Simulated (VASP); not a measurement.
Write the native input for VASP 6.6.1 that does the following.

```yaml
Task: relaxation of cell and atoms
Functional: PBE
Potentials_or_basis: VASP PAW PBE potentials, release 64 (Re, W_sv)
Cutoff: 600 eV
k_mesh: 18 × 18 × 18
Occupations: gaussian, width 0.1 eV
Spin: no spin polarisation
Dipole_correction: no
Further_INCAR_settings: ALGO = Fast; EDIFF = 1e-06; IBRION = 2; EDIFFG = -0.01; NSW = 100; ISIF = 3
```

The structure of ReW lies in POSCAR:

```
ReW
1.0
    3.1444817134      0.0000000000      0.0000000000
    0.0000000000      3.1444817134      0.0000000000
    0.0000000000      0.0000000000      3.1444817134
Re W
1 1
Direct
    0.5000000000      0.5000000000      0.5000000000
    0.0000000000      0.0000000000      0.0000000000
```

The input as run:

INCAR

```
SYSTEM = ReW
  PREC = Accurate
  ENCUT = 600
  EDIFF = 1E-6
  ISMEAR = 0
  SIGMA = 0.1
  LREAL = .FALSE.
  LASPH = .TRUE.
  NELM = 60
  ALGO = Fast
  ISIF = 3
  LWAVE = .FALSE.
  LCHARG = .FALSE.
  GGA = PE
  IBRION = 2
  NSW = 100
  EDIFFG = -0.01
```

KPOINTS

```
regular mesh
0
G
  18 18 18
  0 0 0
```

Potentials or basis: VASP PAW PBE potentials, release 64 (Re, W_sv).

Run with:

```bash
$ cat potpaw_PBE.64/Re/POTCAR potpaw_PBE.64/W_sv/POTCAR > POTCAR
$ mpirun -np 1 vasp_std > vasp.out
```

Results of the run:

| Quantity | Value |
| --- | --- |
| Relaxed volume | 15.60 Å³/atom |
| Relaxed cell | a = 3.148 Å, b = 3.148 Å, c = 3.148 Å, α = 90.00°, β = 90.00°, γ = 90.00° |
| Space group after relaxing (to 0.1 Å) | Pm-3m (No. 221) |
| Energy gained by relaxing | 0.2 meV/atom |
| Ionic steps | 3 |
| Pressure after relaxing | 0.0 GPa |
| Band gap on the k mesh | zero (an odd number of electrons rules out a gap without spin polarisation) |

Caveat: spin-orbit coupling is left out, which moves the levels of the heavy elements.

It took 13 min on 1 thread of Intel Xeon 8259CL, on a shared host, peak memory 0.26 GiB.
